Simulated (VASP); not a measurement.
Be2SeO4:

```
Be Se O
1.0
     0.00000    3.54213    3.54213
     3.54213    0.00000    3.54213
     3.54213    3.54213    0.00000
Be Se O
2 1 4
Direct
  0.75000 0.75000 0.75000
  0.00000 0.00000 0.00000
  0.25000 0.25000 0.25000
  0.87700 0.87700 0.87700
  0.87700 0.87700 0.36900
  0.87700 0.36900 0.87700
  0.36900 0.87700 0.87700
```

The cell was generated, and may not be a known phase.

```yaml
Program: VASP 6.6.1
Task: relaxation of cell and atoms
Functional: PBE
Potentials_or_basis: VASP PAW PBE potentials, release 64 (Be, Se, O)
Cutoff: 600 eV
k_mesh: 3 × 3 × 3
Occupations: gaussian, width 0.15 eV
Spin: no spin polarisation
```

At the start: pressure 3.9 GPa; volume 12.70 Å³/atom.

Question: How do energy, volume and symmetry change on relaxing?

Answer: Over 4 steps the energy falls by 9.9 meV/atom and the volume is 13.27 Å³/atom (+4.5 %); space group F-43m (No. 216, to 0.1 Å) before and after.

The path:
| step | energy change (eV) | largest force (eV/Å) | pressure (GPa) | volume (Å³) |
| --- | --- | --- | --- | --- |
| 1 | 0.0000 | 0.8109 | 3.93 | 88.88 |
| 2 | -0.0233 | 0.9888 | -0.24 | 92.95 |
| 3 | -0.0604 | 0.2370 | 1.42 | 91.10 |
| 4 | -0.0691 | 0.0409 | -0.27 | 92.91 |

Final structure:
```cif
data_structure
_symmetry_space_group_name_H-M 'P 1'
_symmetry_Int_Tables_number 1
_cell_length_a 5.0839
_cell_length_b 5.0839
_cell_length_c 5.0839
_cell_angle_alpha 60.000
_cell_angle_beta 60.000
_cell_angle_gamma 60.000
_cell_volume 92.91
loop_
_atom_site_label
_atom_site_type_symbol
_atom_site_fract_x
_atom_site_fract_y
_atom_site_fract_z
_atom_site_occupancy
Be1 Be 0.75000 0.75000 0.75000 1
Be2 Be 0.00000 0.00000 0.00000 1
Se1 Se 0.25000 0.25000 0.25000 1
O1 O 0.87575 0.87575 0.87575 1
O2 O 0.87575 0.87575 0.37275 1
O3 O 0.87575 0.37275 0.87575 1
O4 O 0.37275 0.87575 0.87575 1
```

Caveat: the k points lie up to 0.50 Å⁻¹ apart in the final cell; the relaxation stopped at a loose force limit of 0.08 eV/Å, so its end isn't a converged minimum.

The PBE cell relaxation behind this (7 atoms in its input) took 64 s of wall time on one MPI rank of Intel Xeon 8481C. The command was `mpirun -np 1 vasp_std > vasp.out`. The host was shared with other jobs.
